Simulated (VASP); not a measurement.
# TaAs (I4_1md) in VASP: single point with LDA

Aim: the single point of TaAs with LDA.

All numbers are computed with VASP 6.6.1; they aren't measurements. Logs are shortened: lines on timing, memory, paths and dates and some standing lists are left out, and cuts for length are marked.

## (1) The cell of the first run

Symmetry: I4_1md, No. 109, tetragonal system. Conventional cell: a = 3.463 Å, b = 3.463 Å, c = 11.735 Å, α = 90.00°, β = 90.00°, γ = 90.00°. Ta (site symmetry 2mm) has 6 As at 2.62 to 2.63 Å and 8 Ta at 3.41 to 3.46 Å within 3.5 Å. Within 3.5 Å of As (site symmetry 2mm) lie 6 Ta at 2.62 to 2.63 Å and 8 As at 3.41 to 3.46 Å.

## (2) Single point, LDA

File POSCAR:

```
TaAs
1.0
   -1.7314485851      1.7314485851      5.8672939477
    1.7314485851     -1.7314485851      5.8672939477
    1.7314485851      1.7314485851     -5.8672939477
Ta As
2 2
Direct
    0.5001741996      1.0001741996      0.5000000000
    0.7501741996      0.7501741996      0.0000000000
    0.0824252204      0.5824252204      0.5000000000
    0.3324252204      0.3324252204      0.0000000000
```

File INCAR.step1:

```
ALGO = Normal
EDIFF = 1E-6
ENCUT = 520
GGA = CA
ISIF = 2
ISMEAR = 0
LASPH = True
LCHARG = True
LMAXMIX = 4
LREAL = False
LWAVE = False
NBANDS = 24
NELM = 80
PREC = Accurate
SIGMA = 0.1
```

File KPOINTS.step1:

```
k-points
0
Gamma
  18 18 18
```

File INCAR.step2:

```
ALGO = Normal
EDIFF = 1E-6
ENCUT = 520
GGA = CA
ICHARG = 11
ISIF = 2
ISMEAR = -5
LASPH = True
LCHARG = False
LMAXMIX = 4
LORBIT = 10
LREAL = False
LWAVE = False
NEDOS = 2001
NELM = 80
PREC = Accurate
SIGMA = 0.1
```

File KPOINTS.step2:

```
k-points
0
Gamma
  27 27 27
```

Potentials or basis: VASP PAW LDA potentials, release 64 (Ta_pv, As).

Run with:

```
$ cat potpaw_LDA.64/Ta_pv/POTCAR potpaw_LDA.64/As/POTCAR > POTCAR
$ cp INCAR.step1 INCAR
$ cp KPOINTS.step1 KPOINTS
$ mpirun -np 1 vasp_std > vasp.out
$ cp INCAR.step2 INCAR
$ cp KPOINTS.step2 KPOINTS
$ mpirun -np 1 vasp_std > vasp.out
```

OUTCAR:

```text
EDIFF = 1E-6
   ENCUT = 520
   GGA = CA
   ICHARG = 11
   ISIF = 2
   ISMEAR = -5
   LASPH = True
   LORBIT = 10
   LREAL = False
   NELM = 80
   PREC = Accurate

 ion  position               nearest neighbor table
   1  0.500  0.000  0.500-   4 2.62   4 2.62   3 2.63   3 2.63   3 2.63   3 2.63   2 3.41   2 3.41
                             2 3.41   2 3.41
   2  0.750  0.750  0.000-   3 2.62   3 2.62   4 2.63   4 2.63   4 2.63   4 2.63   1 3.41   1 3.41
                             1 3.41   1 3.41
   3  0.082  0.582  0.500-   2 2.62   2 2.62   1 2.63   1 2.63   1 2.63   1 2.63
   4  0.332  0.332  0.000-   1 2.62   1 2.62   2 2.63   2 2.63   2 2.63   2 2.63

  LATTYP: Found a body centered tetragonal cell.
 ALAT       =     3.4628971702
 C/A-ratio  =     3.3886619552

  Lattice vectors:

 A1 = (  -1.7314485851,   1.7314485851,   5.8672939477)
 A2 = (   1.7314485851,  -1.7314485851,   5.8672939477)
 A3 = (   1.7314485851,   1.7314485851,  -5.8672939477)

Analysis of symmetry for initial positions (statically):
=====================================================================
 Subroutine PRICEL returns:
 Original cell was already a primitive cell.

 Routine SETGRP: Setting up the symmetry group for a
 body centered tetragonal supercell.

 Subroutine GETGRP returns: Found  8 space group operations
 (whereof  4 operations were pure point group operations)
 out of a pool of 16 trial point group operations.

The static configuration has the point symmetry C_2v.
 The point group associated with its full space group is C_4v.

Analysis of symmetry for dynamics (positions and initial velocities):
=====================================================================
 Subroutine PRICEL returns:
 Original cell was already a primitive cell.

 Routine SETGRP: Setting up the symmetry group for a
 body centered tetragonal supercell.

 Subroutine GETGRP returns: Found  8 space group operations
 (whereof  4 operations were pure point group operations)
 out of a pool of 16 trial point group operations.

The dynamic configuration has the point symmetry C_2v.
 The point group associated with its full space group is C_4v.

 Subroutine INISYM returns: Found  8 space group operations
 (whereof  4 operations are pure point group operations),
 and found     1 'primitive' translations

----------------------------------------------------------------------------------------

                                     Primitive cell

  volume of cell :      70.3586

  direct lattice vectors                    reciprocal lattice vectors
    -1.731448585  1.731448585  5.867293948     0.000000000  0.288775540  0.085218161
     1.731448585 -1.731448585  5.867293948     0.288775540  0.000000000  0.085218161
     1.731448585  1.731448585 -5.867293948     0.288775540  0.288775540  0.000000000

  length of vectors
     6.357748554  6.357748554  6.357748554     0.301087109  0.301087109  0.408390285

  position of ions in fractional coordinates (direct lattice)
     0.500174200  0.000174200  0.500000000
     0.750174200  0.750174200  0.000000000
     0.082425220  0.582425220  0.500000000
     0.332425220  0.332425220  0.000000000

  ion indices of the primitive-cell ions
   primitive index   ion index
                 1           1
                 2           2
                 3           3
                 4           4

----------------------------------------------------------------------------------------

 KPOINTS: k-points

Automatic generation of k-mesh.
 Grid dimensions read from file:
 generate k-points for:   27   27   27

 Generating k-lattice:

  Cartesian coordinates                     Fractional coordinates (reciprocal lattice)
     0.000000000  0.010695390  0.003156228     0.037037037  0.000000000  0.000000000
     0.010695390  0.000000000  0.003156228     0.000000000  0.037037037  0.000000000
     0.010695390  0.010695390  0.000000000     0.000000000  0.000000000  0.037037037

  Length of vectors
     0.011151374  0.011151374  0.015125566

  Shift w.r.t. Gamma in fractional coordinates (k-lattice)
     0.000000000  0.000000000  0.000000000

 TETIRR: Found  24933 inequivalent tetrahedra from   118098

 Subroutine IBZKPT returns following result:
 ===========================================

 Found   1470 irreducible k-points:

 Following reciprocal coordinates:
            Coordinates               Weight
  0.000000  0.000000  0.000000      1.000000
  0.037037  0.000000 -0.000000      8.000000
  0.074074  0.000000 -0.000000      8.000000
  0.111111  0.000000 -0.000000      8.000000
  0.148148  0.000000 -0.000000      8.000000
  0.185185  0.000000 -0.000000      8.000000
[... 16 lines left out ...]
  0.333333  0.037037 -0.000000     16.000000
  0.370370  0.037037 -0.000000     16.000000
 [... further k-points ...]
   k-points           NKPTS =   1470   k-points in BZ     NKDIM =   1470   number of bands    NBANDS=     20
   number of dos      NEDOS =   2001   number of ions     NIONS =      4
   total plane-waves  NPLWV = 110592
   dimension x,y,z NGX =    48 NGY =   48 NGZ =   48
   dimension x,y,z NGXF=    96 NGYF=   96 NGZF=   96
   ions per type =               2   2
   NGX,Y,Z   is equivalent  to a cutoff of  12.55, 12.55, 12.55 a.u.
   NGXF,Y,Z  is equivalent  to a cutoff of  25.10, 25.10, 25.10 a.u.
 SYSTEM =  unknown system
   PREC   = accura    normal or accurate (medium, high low for compatibility)
   ISTART =      0    job   : 0-new  1-cont  2-samecut
   ICHARG =     11    charge: 1-file 2-atom 10-const
   ISPIN  =      1    spin polarized calculation?
   LNONCOLLINEAR =      F non collinear calculations
   LSORBIT =      F    spin-orbit coupling
   LASPH  =      T    aspherical Exc in radial PAW
   ENCUT  =  520.0 eV  38.22 Ry    6.18 a.u.  11.82 11.82 11.82*2*pi/ulx,y,z
   NELM   =     80;   NELMIN=  2; NELMDL=  0     # of ELM steps
   EDIFF  = 0.1E-05   stopping-criterion for ELM
   LREAL  =      F    real-space projection
   EDIFFG = 0.1E-04   stopping-criterion for IOM
   NSW    =      0    number of steps for IOM
   IBRION =     -1    ionic relax: 0-MD 1-quasi-New 2-CG
   NFREE  =      0    steps in history (QN), initial steepest desc. (CG)
   ISIF   =      2    stress and relaxation
   ISYM   =      2    0-nonsym 1-usesym 2-fastsym
   POTIM  = 0.5000    time-step for ionic-motion
   TEBEG  =    0.0;   TEEND  =   0.0 temperature during run
   PSTRESS=    0.0 pullay stress
   NELECT =      32.0000    total number of electrons
   NUPDOWN=      -1.0000    fix difference up-down
   EMIN   =  10.00;   EMAX   =-10.00  energy-range for DOS
   EFERMI =   0.00;   METHOD = LEGACY
   ISMEAR =    -5;   SIGMA  =   0.10  broadening in eV -4-tet -1-fermi 0-gaus
   EFERMI_NEDOS =   21; number of points for ismear=-14 and -15
   IALGO  =     38    algorithm
   IMIX   =      4    mixing-type and parameters
     AMIX     =   0.40;   BMIX     =  1.00
     AMIX_MAG =   1.60;   BMIX_MAG =  1.00
  volume/ion in A,a.u.               =      17.59       118.70
  Fermi-wavevector in a.u.,A,eV,Ry     =   1.258981  2.379129 21.565682  1.585033
  Thomas-Fermi vector in A             =   2.392563
   LORBIT       =     10    0 simple, 1 ext, 2 COOP (PROOUT), +10 PAW based schemes
   GGA     = CA    functional components
   LHFCALC =     F    Hartree Fock is set to
   AEXX    =    0.0000 exact exchange contribution
   IVDW    =     0    specifies the selected vdW correction
   LEPSILON=     F    determine dielectric tensor
   LRPA    =     F    only Hartree local field effects (RPA)
 non-spin polarized calculation
 Fermi weights with tetrahedron method with Bloechl corrections
  energy-cutoff  :      520.00
  volume of cell :       70.36
 maximum number of plane-waves:      1922

 number of electron      32.0000002 magnetization

 Free energy of the ion-electron system (eV)
  ---------------------------------------------------
  ext. energy  EPLUGINS =         0.00000000
  ---------------------------------------------------
  free energy    TOTEN  =       -38.86714378 eV

  energy without entropy =      -38.86714378  energy(sigma->0) =      -38.86714378

 E-fermi :   6.8107     XC(G=0): -12.0053

 val. band max:        6.8438015581   @ k =  -0.2222  -0.4815   0.2222
 cond. band min:       6.7831996807   @ k =  -0.1852   0.3333   0.1852
 fundamental gap:     -0.0606018774
 Fermi energy:         6.8106835952

 k-point     1 :       0.0000    0.0000    0.0000
  band No.  band energies     occupation
      1     -27.9843      2.00000
      2     -27.9542      2.00000
      3     -27.9542      2.00000
      4     -27.8024      2.00000
      5     -27.8024      2.00000
      6     -27.7493      2.00000
[... 12 lines left out ...]
     19       9.1297      0.00000
     20       9.8427      0.00000

 k-point     2 :       0.0370    0.0000   -0.0000
  band No.  band energies     occupation
      1     -27.9839      2.00000
      2     -27.9560      2.00000
      3     -27.9540      2.00000
      4     -27.8044      2.00000
      5     -27.8022      2.00000
      6     -27.7495      2.00000
[... 12 lines left out ...]
     19       9.1462      0.00000
     20       9.7396      0.00000
[... 465 lines left out ...]
      3     -27.9370      2.00000
      4     -27.8942      2.00000
      5     -27.7916      2.00000
      6     -27.7747      2.00000
[... 12 lines left out ...]
     19       8.3533      0.00000
     20       9.0225      0.00000

 k-point    24 :       0.3704    0.0370   -0.0000
  band No.  band energies     occupation
      1     -28.0919      2.00000
      2     -27.9459      2.00000
      3     -27.9402      2.00000
      4     -27.8951      2.00000
      5     -27.7903      2.00000
      6     -27.7791      2.00000
[... 12 lines left out ...]
     19       8.4989      0.00000
     20       9.1413      0.00000

 [... further k-points ...]

------------------------ aborting loop because EDIFF is reached ----------------------------------------

  FORCE on cell =-STRESS in cart. coord.  units (eV):
  Direction    XX          YY          ZZ          XY          YZ          ZX
  --------------------------------------------------------------------------------------
  -------------------------------------------------------------------------------------
  Total       -3.8829496     -3.8829496     -3.5154380      0.0000000      0.0000000      0.0000000
  in kB      -88.4209739    -88.4209739    -80.0521479      0.0000000      0.0000000      0.0000000
  external PRESSURE =     -85.6313652 kB  Pullay stress =       0.0000000 kB

 VOLUME and BASIS-vectors are now :
 -----------------------------------------------------------------------------
  energy-cutoff  :      520.00
  volume of cell :       70.36
      direct lattice vectors                 reciprocal lattice vectors
    -1.731448585  1.731448585  5.867293948     0.000000000  0.288775540  0.085218161
     1.731448585 -1.731448585  5.867293948     0.288775540  0.000000000  0.085218161
     1.731448585  1.731448585 -5.867293948     0.288775540  0.288775540  0.000000000

 POSITION                                       TOTAL-FORCE (eV/Angst)
 -----------------------------------------------------------------------------------
      0.00000      1.73145      0.00204         0.000000      0.000000     -0.003748
      0.00000      0.00000      8.80299         0.000000      0.000000     -0.003748
      1.73145      0.00000      0.96723         0.000000     -0.000000      0.003748
      0.00000      0.00000      3.90087        -0.000000      0.000000      0.003748
 -----------------------------------------------------------------------------------
    total drift:                                0.000000      0.000000     -0.000257

  FREE ENERGIE OF THE ION-ELECTRON SYSTEM (eV)
  ---------------------------------------------------
  free  energy   TOTEN  =       -38.8671437838 eV

  energy  without entropy=      -38.8671437838  energy(sigma->0) =      -38.86714378

 total charge

# of ion       s       p       d       tot
------------------------------------------
    1        0.276   6.152   2.406   8.833
    2        0.276   6.152   2.406   8.833
    3        1.196   1.670   0.079   2.945
    4        1.196   1.670   0.079   2.945
--------------------------------------------------
tot          2.943  15.645   4.969  23.556
```

It took 37 min on 1 thread of AMD EPYC 9R45 (Zen 5), shared host; peak memory 1.9 GiB.

What came out:

```yaml
Valence_electrons_inside_the_program's_atomic_spheres: Ta 8.83; As 2.94
```

Levels at points of the mesh, in eV from the Fermi level:
```
           k point  band 12  band 13  band 14  band 15  band 16  band 17  band 18  band 19  band 20
(0.00, 0.00, 0.00)    -2.44    -2.28    -1.89    -1.60    -1.60     0.86     1.51     2.32     3.03
```

Caveat: spin-orbit coupling is left out, which moves the levels of the heavy elements.
